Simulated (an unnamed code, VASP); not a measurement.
GaSb in VASP and in the unnamed code

Contents of INCAR:

```
SYSTEM = GaSb
PREC = Accurate
ENCUT = 520
EDIFF = 1E-6
ISMEAR = 0
SIGMA = 0.15
LREAL = .FALSE.
LASPH = .TRUE.
NELM = 80
ALGO = Normal
ISIF = 2
LWAVE = .FALSE.
LCHARG = .FALSE.
NBANDS = 16
```

The input KPOINTS:

```
Automatic mesh
0
G
  16 16 16
  0 0 0
```

POSCAR

```
GaSb
1.0
   -1.4262045964      2.3677362131      3.2247492426
    1.4262045964     -2.3677362131      3.2247492426
    1.4262045964      2.3677362131     -3.2247492426
Ga Sb
1 1
Direct
    0.0000000000      0.0000000000      0.0000000000
    0.5000000000      0.5000000000      0.0000000000
```

Input for the unnamed code:

```yaml
crystal:
  lattice:
    - [-1.4262045964, 2.3677362131, 3.2247492426]
    - [1.4262045964, -2.3677362131, 3.2247492426]
    - [1.4262045964, 2.3677362131, -3.2247492426]
  atoms:
    - { symbol: Ga, position: [0.0, 0.0, 0.0] }
    - { symbol: Sb, position: [0.5, 0.5, 0.0] }
basis:
  ecutwfc: 420
kpoints:
  mp_grid: { grid: [16, 16, 16] }
hamiltonian:
  xc: lda
  pseudopotentials: { kind: paw, paw: { folder: soft_1 } }
scf:
  occupations: { method: gaussian, width: 0.15 }
output:
  forces: true
  stress: true
  eigenvalues: true
```

Change from the starting cell: strain +e along x and -e along y -0.0200, strain +e along z and -e/2 along x and y +0.1500.

Alike in both runs: task single point; functional LDA; k mesh 16 × 16 × 16; occupations gaussian, width 0.15 eV; no spin polarisation.

|  | VASP | unnamed code |
| --- | --- | --- |
| version | VASP 6.6.1 | unnamed code |
| potentials or method | VASP PAW LDA potentials, release 64 (Ga_d, Sb) | scalar-relativistic, plane waves, PAW |
| plane-wave cutoff (eV) | 520 | 420 |
| valence electrons in the cell | 18 | 28 |

|  | VASP | unnamed code | unnamed code less VASP |
| --- | --- | --- | --- |
| gap on the k mesh at the Fermi level (eV) | none | none | - |
| pressure (GPa) | 8.8 | 8.5 | -0.33 |
| traceless stress, the component that is largest in VASP (GPa) | -18.51 | -18.19 | +0.321 |

The unnamed code warns that its potentials were made for another functional, while VASP's fit it. LDA's correlation is that of Perdew and Zunger in VASP and of Perdew and Wang (1992) in the unnamed code. A gap of «none» marks a metal or a gap that the smearing closes. VASP's potentials hold 18 valence electrons a cell and the unnamed code's 28, so a difference there can come from the potentials and not from the codes.

Spin-orbit coupling is off throughout.

Cost of the runs:

- unnamed code: 27 s of wall time on 2 threads of an Arm Neoverse N1, started by `dft run input.yaml --threads 2 --pin off --max-ram 4096MiB --backend cpu --events-out ev --progress --plain --runs-dir out`.

Each time is that of a single run on a shared host, so it is rough. A run may also have computed things that aren't shown. The unnamed code was a development build.
